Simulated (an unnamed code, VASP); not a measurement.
**Li3Cl2: VASP beside the unnamed code**

INCAR

```
SYSTEM = Li3Cl2
PREC     = Accurate       ! precision mode
ENCUT    = 600            ! plane-wave cutoff, eV
EDIFF    = 1E-7           ! SCF threshold, eV
ISMEAR   = 0              ! smearing method
SIGMA    = 0.1            ! smearing width, eV
LREAL    = .FALSE.        ! projectors in reciprocal space
LASPH    = .TRUE.         ! aspherical terms in the spheres
NELM     = 60             ! most SCF steps
ALGO     = Normal         ! electronic algorithm
ISIF     = 3              ! what is computed and relaxed
LWAVE    = .FALSE.        ! write WAVECAR
LCHARG   = .FALSE.        ! write CHGCAR
GGA      = PE             ! functional
IBRION   = 2              ! ionic algorithm
NSW      = 100            ! ionic steps
EDIFFG   = -0.01          ! ionic threshold
```

Contents of KPOINTS:

```
Automatic mesh
0
G
  12 12 12
  0 0 0
```

POSCAR

```
Li3Cl2
1.0
    1.7785809247      1.0268641757      8.8540684221
   -1.7785809247      1.0268641757      8.8540684221
    0.0000000000     -2.0537283513      8.8540684221
Li Cl
3 2
Direct
    0.0000000000      0.0000000000      0.0000000000
    0.2204170460      0.2204170460      0.2204170460
    0.7795829540      0.7795829540      0.7795829540
    0.3902447337      0.3902447337      0.3902447337
    0.6097552663      0.6097552663      0.6097552663
```

Input for the unnamed code:

```yaml
crystal:
  lattice:
    - [1.7785809247, 1.0268641757, 8.8540684221]
    - [-1.7785809247, 1.0268641757, 8.8540684221]
    - [0.0, -2.0537283513, 8.8540684221]
  atoms:
    - { symbol: Li, position: [0.0, 0.0, 0.0] }
    - { symbol: Li, position: [0.220417046, 0.220417046, 0.220417046] }
    - { symbol: Li, position: [0.779582954, 0.779582954, 0.779582954] }
    - { symbol: Cl, position: [0.3902447337, 0.3902447337, 0.3902447337] }
    - { symbol: Cl, position: [0.6097552663, 0.6097552663, 0.6097552663] }
basis:
  ecutwfc: 420
kpoints:
  mp_grid: { grid: [12, 12, 12] }
hamiltonian:
  xc: pbe
scf:
  occupations: { method: gaussian, width: 0.1 }
output:
  forces: true
  stress: true
  eigenvalues: true
relax:
  adjacent_minimum: "off"
  f_tol: 0.01
  max_steps: 80
  cell: { stress_tol: 0.05 }
```

Alike in both runs: task relaxation of cell and atoms; functional PBE; k mesh 12 × 12 × 12; occupations gaussian, width 0.1 eV; no spin polarisation.

|  | VASP | unnamed code |
| --- | --- | --- |
| version | VASP 6.6.1 | unnamed code |
| potentials or method | VASP PAW PBE potentials, release 64 (Li_sv, Cl) | scalar-relativistic, plane waves, PAW |
| plane-wave cutoff (eV) | 600 | 420 |
| valence electrons in the cell | 23 | 23 |

VASP gave:

```
gap on the k mesh at the Fermi level, each at its own relaxed structure (eV)  : none
relaxed volume (Å³/atom)                                                      : 19.30
relaxed length of the cell vector where the two differ most in proportion (Å) : 9.067
```

Problem. What did the unnamed code give for the same quantities?

Solution. gap on the k mesh at the Fermi level, each at its own relaxed structure (eV): none; relaxed volume (Å³/atom): 19.43; relaxed length of the cell vector where the two differ most in proportion (Å): 9.083.

A gap of «none» marks a metal or a gap that the smearing closes.

Noted on VASP's run: the cutoff is under 1.25 times that of the potentials, so the pressure is a little rough.

Run times:

- unnamed code: 16 s of wall time on 1 thread of an AMD EPYC 9B45 (Zen 5), started by `dft run input.yaml --threads 1 --pin off --max-ram 2560MiB --backend cpu --events-out ev --progress --plain --runs-dir out`.

Each time is that of a single run on a host shared with other jobs, which can slow it. The unnamed code's time covers its whole relaxation, of 3 steps. The unnamed code was a development build. These times show the scale of the cost.
